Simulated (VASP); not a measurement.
Wanted: the native input for a VASP 6.6.1 run.

```yaml
Task: single point
Functional: PBE
Potentials_or_basis: VASP PAW PBE potentials, release 64 (Nd_3, Sc_sv, Cl), 4f in core
Cutoff: 500 eV
k_mesh: 6 × 6 × 2
Occupations: gaussian, width 0.1 eV
Spin: no spin polarisation
Dipole_correction: no
Mended: yes
Further_INCAR_settings: ALGO = Normal; EDIFF = 1e-06; NBANDS = 32
```

The structure of Nd2ScCl2 lies in POSCAR:

```
Nd2ScCl2
1.0
    4.7876269937      0.0000000000      0.0000000000
   -2.3938134969      4.1462066004      0.0000000000
    0.0000000000      0.0000000000      7.4767330011
Nd Sc Cl
2 1 2
Direct
    0.3333333333      0.6666666667      0.6730697133
    0.6666666667      0.3333333333      0.3269302867
    0.0000000000      0.0000000000      0.0000000000
    0.3333333333      0.6666666667      0.2931724802
    0.6666666667      0.3333333333      0.7068275198
```

The cell was built from a structure type or drawn by symmetry, and may not be a known phase.

One way to write it, as run:

INCAR

```
SYSTEM = Nd2ScCl2
ALGO = Normal
EDIFF = 1E-6
ENCUT = 500
GGA = PE
GGA_COMPAT = .False.
ISIF = 2
ISMEAR = 0
LASPH = .True.
LCHARG = .True.
LELF = .True.
LMAXMIX = 6
LREAL = .False.
LVHAR = .True.
LWAVE = .False.
NBANDS = 32
NELM = 200
PREC = Accurate
SIGMA = 0.1
```

KPOINTS

```
k-points
0
Gamma
  6 6 2
  0 0 0
```

Potentials or basis: VASP PAW PBE potentials, release 64 (Nd_3, Sc_sv, Cl), 4f in core.

Command:

```sh
$ cat potpaw_PBE.64/Nd_3/POTCAR potpaw_PBE.64/Sc_sv/POTCAR potpaw_PBE.64/Cl/POTCAR > POTCAR
$ mpirun -np 1 vasp_std > vasp.out
```

It gave:

- Pressure: 0.0 GPa
- Largest force: 0.037 eV/Å
- Band gap on the k mesh: zero (an odd number of electrons rules out a gap without spin polarisation)

Caveat: the k points lie up to 0.42 Å⁻¹ apart, too coarse for converged energies and pressures of a metal; spin-orbit coupling is left out, which moves the levels of the heavy elements; the 4f electrons are frozen in the core, so they carry no moment and show no levels; an odd number of electrons without spin polarisation forces a metal; a magnetic or distorted state may lie lower; the run has no spin polarisation.

It took 40 s on 1 thread of AMD EPYC 9R45 96-Core Processor (Zen 5), on a shared host, peak memory 0.25 GiB.
